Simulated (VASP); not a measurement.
Here is a VASP 6.6.1 calculation.

The input INCAR:

```
SYSTEM = CuO
PREC = Accurate
ENCUT = 600
EDIFF = 1E-6
ISMEAR = 0
SIGMA = 0.05
LREAL = .FALSE.
LASPH = .TRUE.
NELM = 200
ALGO = Normal
ISIF = 2
LWAVE = .FALSE.
LCHARG = .FALSE.
ISPIN = 2
MAGMOM = 0.63 0.63 0.63 0.63 0.43 0.43 0.43 0.43
LORBIT = 11
NUPDOWN = 4.0
LMAXMIX = 4
LDAU = .TRUE.
LDAUTYPE = 2
LDAUL = 2 -1
LDAUU = 1 0
LDAUJ = 0 0
LDAUPRINT = 1
NBANDS = 48
GGA_COMPAT = .FALSE.
```

File KPOINTS:

```
regular mesh
0
G
  7 7 2
  0 0 0
```

File POSCAR:

```
CuO
1.0
    3.2880244300      0.0000000000      0.0000000000
   -1.6440122100      2.8475126800      0.0000000000
    0.0000000000      0.0000000000     10.7700497200
Cu O
4 4
Direct
    0.6666666667      0.3333333333      0.0000000000
    0.3333333333      0.6666666667      0.2500000000
    0.6666666667      0.3333333333      0.5000000000
    0.3333333333      0.6666666667      0.7500000000
    0.6666666667      0.3333333333      0.3126000000
    0.3333333333      0.6666666667      0.0626000000
    0.6666666667      0.3333333333      0.8126000000
    0.3333333333      0.6666666667      0.5626000000
```

Potentials or basis: VASP PAW LDA potentials, release 64 (Cu, O).

Command:

```bash
$ cat potpaw_LDA.64/Cu/POTCAR potpaw_LDA.64/O/POTCAR > POTCAR
$ mpirun -np 1 vasp_std > vasp.out
```

Q: Estimate the largest force.

A: 0.014 eV/Å.

Q: Estimate the pressure.

A: -18.8 GPa.

Forces in eV/Å, atoms in the order of the input:
```
Cu   0.000  0.000 -0.014
Cu   0.000  0.000 -0.014
Cu   0.000  0.000 -0.014
Cu   0.000  0.000 -0.014
O    0.000  0.000  0.014
O    0.000  0.000  0.014
O    0.000  0.000  0.014
O    0.000  0.000  0.014
```

Caveat: the cell stands under tension; the total moment is fixed, so each spin has its own Fermi level and the state may be an excited one. The state reached can hang on the start; a lower one may exist.

The LDA+U single point behind this (8 atoms in its input) took 6 min of wall time on one MPI rank of virtual AMD Turin. The host was shared with other jobs, which can slow a run.
